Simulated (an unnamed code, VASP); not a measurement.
## PtSe2: VASP beside the unnamed code

Contents of INCAR:

```
PREC = Accurate
ENCUT = 520
EDIFF = 1E-6
ISMEAR = -1
SIGMA = 0.02
LREAL = False
LASPH = True
NELM = 60
ALGO = Normal
ISIF = 2
LWAVE = False
LCHARG = False
GGA = CA
NBANDS = 18
```

The input KPOINTS:

```
Automatic mesh
0
Gamma
  18 18 10
```

POSCAR

```
PtSe2
1.0
    3.5044187405      0.0000000000      0.0000000000
   -1.7522093703      3.0349156548      0.0000000000
    0.0000000000      0.0000000000      5.7162292538
Pt Se
1 2
Direct
    0.0000000000      0.0000000000      0.0000000000
    0.3333333333      0.6666666667      0.2500000000
    0.6666666667      0.3333333333      0.7500000000
```

Input for the unnamed code:

```yaml
crystal:
  lattice:
    - [3.5044187405, 0.0, 0.0]
    - [-1.7522093703, 3.0349156548, 0.0]
    - [0.0, 0.0, 5.7162292538]
  atoms:
    - { symbol: Pt, position: [0.0, 0.0, 0.0] }
    - { symbol: Se, position: [0.3333333333, 0.6666666667, 0.25] }
    - { symbol: Se, position: [0.6666666667, 0.3333333333, 0.75] }
basis:
  ecutwfc: 420
kpoints:
  mp_grid: { grid: [18, 18, 10] }
hamiltonian:
  xc: lda
scf:
  occupations: { method: fermi_dirac, width: 0.02 }
output:
  forces: true
  stress: true
  eigenvalues: true
```

Alike in both runs: task single point; functional LDA; k mesh 18 × 18 × 10; occupations fermi-dirac, width 0.02 eV; no spin polarisation.

|  | VASP | unnamed code |
| --- | --- | --- |
| version | VASP 6.6.1 | unnamed code |
| potentials or method | VASP PAW LDA potentials, release 64 (Pt, Se) | scalar-relativistic, plane waves, PAW |
| plane-wave cutoff (eV) | 520 | 420 |
| valence electrons in the cell | 22 | 50 |

VASP gave:

| Quantity | Value |
| --- | --- |
| gap on the k mesh at the Fermi level (eV) | 0.20 |
| least direct gap on the mesh (eV) | 0.53 |
| pressure (GPa) | 4.8 |
| traceless stress, the component that is largest in VASP (GPa) | -7.33 |
| rms of the force components (eV/Å) | 0.137 |

Task: What did the unnamed code give for the same quantities?

Result: gap on the k mesh at the Fermi level (eV): 0.22; least direct gap on the mesh (eV): 0.54; pressure (GPa): 4.3; traceless stress, the component that is largest in VASP (GPa): -7.31; rms of the force components (eV/Å): 0.165.

LDA's correlation is that of Perdew and Zunger in VASP and of Perdew and Wang (1992) in the unnamed code. Atom by atom the forces differ by 0.028 eV/Å (rms over components). VASP's potentials hold 22 valence electrons a cell and the unnamed code's 50, so a difference there can come from the potentials and not from the codes.

Neither program's run includes spin-orbit coupling.

Run times:

|  | VASP | unnamed code |
| --- | --- | --- |
| wall time | not given | 12 s |
| run on | 1 core | 1 thread |
| processor | AMD EPYC 9R14 (Zen 4) | AMD EPYC 9R14 (Zen 4) |
| launch command | `mpirun -np 1 vasp_std > vasp.out` | `dft run input.yaml --threads 1 --pin off --max-ram 2560MiB --backend cpu --events-out ev --progress --plain --runs-dir out` |

Each run was timed once on a host shared with other jobs, which can slow it. A run may also have computed things that aren't shown. The unnamed code was a development build.
